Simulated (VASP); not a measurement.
# AlAs in VASP: single point with PBE

Aim: the single point of AlAs with PBE.

Program: VASP 6.6.1. These are calculated values, not measurements. Logs are shortened: lines on timing, memory, paths and dates and some standing lists are left out, and cuts for length are marked.

**1. The cell of the first run**

The cell holds a slab with vacuum, 12 atoms: a = 4.050 Å, b = 5.728 Å, c = 30.714 Å, α = 90.00°, β = 90.00°, γ = 90.00°.

**2. Single point, PBE**

The input, INCAR:

```
ALGO = Normal ; DIPOL = 0.5 0.5 0.364
EDIFF = 1E-6 ; ENCUT = 400
GGA = PE ; GGA_COMPAT = F
IDIPOL = 3 ; ISIF = 2
ISMEAR = 0 ; LASPH = T
LCHARG = F ; LDIPOL = T
LREAL = F ; LWAVE = F
NBANDS = 36 ; NELM = 120
NELMDL = -8 ; PREC = Accurate
SIGMA = 0.05
```

The input, KPOINTS:

```
k-points
0
Gamma
  8 6 1
```

The input, POSCAR:

```
AlAs
1.0
    4.0501042805      0.0000000000      0.0000000000
    0.0000000000      5.7277124269      0.0000000000
    0.0000000000      0.0000000000     30.7136545456
Al As
6 6
Direct
    0.0000000000     -0.0632981146      0.2151929927
    0.5000000000      0.3537351035      0.2612101588
    0.0000000000     -0.1401393529      0.3312134135
    0.5000000000      0.3592775799      0.3957343719
    0.0000000000     -0.1358623759      0.4616592495
    0.5000000000      0.3534233065      0.5278206528
    0.5000000000      0.1381600904      0.1911421560
    0.0000000000      0.6052985937      0.2653239447
    0.5000000000      0.1120483576      0.3294972177
    0.0000000000      0.6081795630      0.3969524679
    0.5000000000      0.1097015917      0.4618188830
    1.0000000000      0.6391227186      0.5306574526
```

Potentials or basis: VASP PAW PBE potentials, release 64 (Al, As).

On the command line:

```sh
$ cat potpaw_PBE.64/Al/POTCAR potpaw_PBE.64/As/POTCAR > POTCAR
$ mpirun -np 1 vasp_std > vasp.out
```

OUTCAR:

```text
EDIFF = 1E-6
   ENCUT = 400
   GGA = PE
   ISIF = 2
   ISMEAR = 0
   LASPH = T
   LREAL = F
   NELM = 120
   NELMDL = -8
   PREC = Accurate

 ion  position               nearest neighbor table
   1  0.000  0.937  0.215-   8 2.44   7 2.44   7 2.44
   2  0.500  0.354  0.261-   7 2.48   8 2.49   8 2.49   9 2.51
   3  0.000  0.860  0.331-  10 2.48   9 2.49   9 2.49   8 2.49
   4  0.500  0.359  0.396-  10 2.48  10 2.48   9 2.48  11 2.48
   5  0.000  0.864  0.462-  11 2.47  11 2.47  10 2.47  12 2.48
   6  0.500  0.353  0.528-  11 2.46  12 2.61  12 2.61
   7  0.500  0.138  0.191-   1 2.44   1 2.44   2 2.48
   8  0.000  0.605  0.265-   1 2.44   2 2.49   2 2.49   3 2.49
   9  0.500  0.112  0.329-   4 2.48   3 2.49   3 2.49   2 2.51
  10  0.000  0.608  0.397-   5 2.47   4 2.48   4 2.48   3 2.48
  11  0.500  0.110  0.462-   6 2.46   5 2.47   5 2.47   4 2.48
  12  0.000  0.639  0.531-   5 2.48   6 2.61   6 2.61

  LATTYP: Found a simple orthorhombic cell.
 ALAT       =     4.0501042805
 B/A-ratio  =     1.4142135684
 C/A-ratio  =     7.5834231463

  Lattice vectors:

 A1 = (   4.0501042805,   0.0000000000,   0.0000000000)
 A2 = (   0.0000000000,   5.7277124269,   0.0000000000)
 A3 = (   0.0000000000,   0.0000000000,  30.7136545456)

Analysis of symmetry for initial positions (statically):
=====================================================================
 Subroutine PRICEL returns:
 Original cell was already a primitive cell.

 Routine SETGRP: Setting up the symmetry group for a
 simple orthorhombic supercell.

 Subroutine GETGRP returns: Found  2 space group operations
 (whereof  2 operations were pure point group operations)
 out of a pool of  8 trial point group operations.

The static configuration has the point symmetry C_1h.

Analysis of symmetry for dynamics (positions and initial velocities):
=====================================================================
 Subroutine PRICEL returns:
 Original cell was already a primitive cell.

 Routine SETGRP: Setting up the symmetry group for a
 simple orthorhombic supercell.

 Subroutine GETGRP returns: Found  2 space group operations
 (whereof  2 operations were pure point group operations)
 out of a pool of  8 trial point group operations.

The dynamic configuration has the point symmetry C_1h.

 Subroutine INISYM returns: Found  2 space group operations
 (whereof  2 operations are pure point group operations),
 and found     1 'primitive' translations

----------------------------------------------------------------------------------------

                                     Primitive cell

  volume of cell :     712.4902

  direct lattice vectors                    reciprocal lattice vectors
     4.050104281  0.000000000  0.000000000     0.246907223  0.000000000  0.000000000
     0.000000000  5.727712427  0.000000000     0.000000000  0.174589771  0.000000000
     0.000000000  0.000000000 30.713654546     0.000000000  0.000000000  0.032558809

  length of vectors
     4.050104281  5.727712427 30.713654546     0.246907223  0.174589771  0.032558809

  position of ions in fractional coordinates (direct lattice)
     0.000000000  0.936701885  0.215192993
     0.500000000  0.353735104  0.261210159
     0.000000000  0.859860647  0.331213414
     0.500000000  0.359277580  0.395734372
     0.000000000  0.864137624  0.461659250
     0.500000000  0.353423306  0.527820653
     0.500000000  0.138160090  0.191142156
     0.000000000  0.605298594  0.265323945
     0.500000000  0.112048358  0.329497218
     0.000000000  0.608179563  0.396952468
     0.500000000  0.109701592  0.461818883
     0.000000000  0.639122719  0.530657453

  ion indices of the primitive-cell ions
   primitive index   ion index
                 1           1
                 2           2
                 3           3
                 4           4
                 5           5
                 6           6
                 7           7
                 8           8
                 9           9
                10          10
                11          11
                12          12

----------------------------------------------------------------------------------------

 KPOINTS: k-points

Automatic generation of k-mesh.
 Grid dimensions read from file:
 generate k-points for:    8    6    1

 Generating k-lattice:

  Cartesian coordinates                     Fractional coordinates (reciprocal lattice)
     0.030863403  0.000000000  0.000000000     0.125000000  0.000000000  0.000000000
     0.000000000  0.029098295  0.000000000     0.000000000  0.166666667  0.000000000
     0.000000000  0.000000000  0.032558809     0.000000000  0.000000000  1.000000000

  Length of vectors
     0.030863403  0.029098295  0.032558809

  Shift w.r.t. Gamma in fractional coordinates (k-lattice)
     0.000000000  0.000000000  0.000000000

 Subroutine IBZKPT returns following result:
 ===========================================

 Found     20 irreducible k-points:

 Following reciprocal coordinates:
            Coordinates               Weight
  0.000000  0.000000  0.000000      1.000000
  0.125000  0.000000  0.000000      2.000000
  0.250000  0.000000  0.000000      2.000000
  0.375000  0.000000  0.000000      2.000000
  0.500000  0.000000  0.000000      1.000000
  0.000000  0.166667  0.000000      2.000000
[... 12 lines left out ...]
  0.375000  0.500000  0.000000      2.000000
  0.500000  0.500000  0.000000      1.000000
   k-points           NKPTS =     20   k-points in BZ     NKDIM =     20   number of bands    NBANDS=     36
   number of dos      NEDOS =    301   number of ions     NIONS =     12
   total plane-waves  NPLWV = 224000
   dimension x,y,z NGX =    28 NGY =   40 NGZ =  200
   dimension x,y,z NGXF=    56 NGYF=   80 NGZF=  400
   ions per type =               6   6
   NGX,Y,Z   is equivalent  to a cutoff of  11.49, 11.61, 10.83 a.u.
   NGXF,Y,Z  is equivalent  to a cutoff of  22.99, 23.22, 21.65 a.u.
 SYSTEM =  unknown system
   PREC   = accura    normal or accurate (medium, high low for compatibility)
   ISTART =      0    job   : 0-new  1-cont  2-samecut
   ICHARG =      2    charge: 1-file 2-atom 10-const
   ISPIN  =      1    spin polarized calculation?
   LNONCOLLINEAR =      F non collinear calculations
   LSORBIT =      F    spin-orbit coupling
   LASPH  =      T    aspherical Exc in radial PAW
   ENCUT  =  400.0 eV  29.40 Ry    5.42 a.u.   6.60  9.34 50.09*2*pi/ulx,y,z
   NELM   =    120;   NELMIN=  2; NELMDL= -8     # of ELM steps
   EDIFF  = 0.1E-05   stopping-criterion for ELM
   LREAL  =      F    real-space projection
   EDIFFG = 0.1E-04   stopping-criterion for IOM
   NSW    =      0    number of steps for IOM
   IBRION =     -1    ionic relax: 0-MD 1-quasi-New 2-CG
   NFREE  =      0    steps in history (QN), initial steepest desc. (CG)
   ISIF   =      2    stress and relaxation
   ISYM   =      2    0-nonsym 1-usesym 2-fastsym
   POTIM  = 0.5000    time-step for ionic-motion
   TEBEG  =    0.0;   TEEND  =   0.0 temperature during run
   PSTRESS=    0.0 pullay stress
   NELECT =      48.0000    total number of electrons
   NUPDOWN=      -1.0000    fix difference up-down
   EMIN   =  10.00;   EMAX   =-10.00  energy-range for DOS
   EFERMI =   0.00;   METHOD = LEGACY
   ISMEAR =     0;   SIGMA  =   0.05  broadening in eV -4-tet -1-fermi 0-gaus
   EFERMI_NEDOS =   21; number of points for ismear=-14 and -15
   IALGO  =     38    algorithm
   IMIX   =      4    mixing-type and parameters
     AMIX     =   0.40;   BMIX     =  1.00
     AMIX_MAG =   1.60;   BMIX_MAG =  1.00
  volume/ion in A,a.u.               =      59.37       400.68
  Fermi-wavevector in a.u.,A,eV,Ry     =   0.666135  1.258813  6.037393  0.443736
  Thomas-Fermi vector in A             =   1.740344
   LORBIT       =      0    0 simple, 1 ext, 2 COOP (PROOUT), +10 PAW based schemes
   GGA     = PE    functional components
   LHFCALC =     F    Hartree Fock is set to
   AEXX    =    0.0000 exact exchange contribution
   IVDW    =     0    specifies the selected vdW correction
   LEPSILON=     F    determine dielectric tensor
   LRPA    =     F    only Hartree local field effects (RPA)
 non-spin polarized calculation
 Gauss-broadening in eV      SIGMA  =   0.05
  energy-cutoff  :      400.00
  volume of cell :      712.49
 maximum number of plane-waves:     13007
 NGX is ok and might be reduce to    28
   NGX = 13   NGY = 19   NGZ =101

 number of electron      48.0000006 magnetization

 dipolmoment           0.000000      0.000000     -0.018506 electrons x Angstroem

 Free energy of the ion-electron system (eV)
  ---------------------------------------------------
  ext. energy  EPLUGINS =         0.00000000
  ---------------------------------------------------
  free energy    TOTEN  =       -53.42744742 eV

  energy without entropy =      -53.42744742  energy(sigma->0) =      -53.42744742

 E-fermi :  -1.1073     XC(G=0):  -4.0470

 val. band max:       -1.3455736706   @ k =   0.0000   0.0000   0.0000
 cond. band min:      -0.7631495580   @ k =   0.5000   0.5000   0.0000
 fundamental gap:      0.5824241126
 Fermi energy:        -1.1073288772

 k-point     1 :       0.0000    0.0000    0.0000
  band No.  band energies     occupation
      1     -13.2542      2.00000
      2     -12.8318      2.00000
      3     -12.1783      2.00000
      4     -11.6692      2.00000
      5     -11.5033      2.00000
      6     -11.0588      2.00000
[... 28 lines left out ...]
     35       2.6552      0.00000
     36       2.7053      0.00000
[... 710 lines left out ...]
      6     -10.7059      2.00000
[... 28 lines left out ...]
     35       2.8453      0.00000
     36       3.1117      0.00000

------------------------ aborting loop because EDIFF is reached ----------------------------------------

 vacuum level on the upper side and lower side of the slab       (xc-potential included)        -0.219        -0.071

  FORCE on cell =-STRESS in cart. coord.  units (eV):
  Direction    XX          YY          ZZ          XY          YZ          ZX
  --------------------------------------------------------------------------------------
  -------------------------------------------------------------------------------------
  Total       -2.9169252     -3.2105624      0.6370441      0.0000000      1.3335850      0.0000000
  in kB       -6.5592920     -7.2195943      1.4325215      0.0000000      2.9988337      0.0000000
  external PRESSURE =      -4.1154550 kB  Pullay stress =       0.0000000 kB

 VOLUME and BASIS-vectors are now :
 -----------------------------------------------------------------------------
  energy-cutoff  :      400.00
  volume of cell :      712.49
      direct lattice vectors                 reciprocal lattice vectors
     4.050104281  0.000000000  0.000000000     0.246907223  0.000000000  0.000000000
     0.000000000  5.727712427  0.000000000     0.000000000  0.174589771  0.000000000
     0.000000000  0.000000000 30.713654546     0.000000000  0.000000000  0.032558809

 POSITION                                       TOTAL-FORCE (eV/Angst)
 -----------------------------------------------------------------------------------
      0.00000      5.36516      6.60936         0.000000     -0.086284     -0.005767
      2.02505      2.02609      8.02272         0.000000      0.083980      0.009802
      0.00000      4.92503     10.17277         0.000000     -0.136308      0.059932
      2.02505      2.05784     12.15445         0.000000      0.271897     -0.069574
      0.00000      4.94953     14.17924         0.000000     -0.628410      0.039009
      2.02505      2.02431     16.21130         0.000000      2.053649     -1.040322
      2.02505      0.79134      5.87067         0.000000      0.030054      0.000384
      0.00000      3.46698      8.14907         0.000000      0.006454     -0.070859
      2.02505      0.64178     10.12006         0.000000     -0.043493      0.022667
      0.00000      3.48348     12.19186         0.000000      0.067336     -0.219329
      2.02505      0.62834     14.18415         0.000000     -0.333585      0.266981
      0.00000      3.66071     16.29843         0.000000     -1.285290      1.007076
 -----------------------------------------------------------------------------------
    total drift:                                0.000000      0.000333      0.000143

  FREE ENERGIE OF THE ION-ELECTRON SYSTEM (eV)
  ---------------------------------------------------
  free  energy   TOTEN  =       -53.4274474236 eV

  energy  without entropy=      -53.4274474236  energy(sigma->0) =      -53.42744742

 vacuum level on the upper side and lower side of the slab         3.258         3.405
```

It took 27 min on 1 thread of Intel Xeon 8259CL, shared host; peak memory 0.68 GiB.

Results:

| Quantity | Value |
| --- | --- |
| Free energy | -53.4274 eV |
| Largest force | 2.302 eV/Å |
| Band gap on the k mesh | 0.58 eV |

Forces on the atoms (eV/Å):
```
Al   0.000 -0.086 -0.006
Al   0.000  0.084  0.010
Al   0.000 -0.136  0.060
Al   0.000  0.272 -0.070
Al   0.000 -0.628  0.039
Al   0.000  2.054 -1.040
As   0.000  0.030  0.000
As   0.000  0.006 -0.071
As   0.000 -0.043  0.023
As   0.000  0.067 -0.219
As   0.000 -0.334  0.267
As   0.000 -1.285  1.007
```

Caveat: semilocal functionals underestimate gaps, and a narrow one can read as zero.
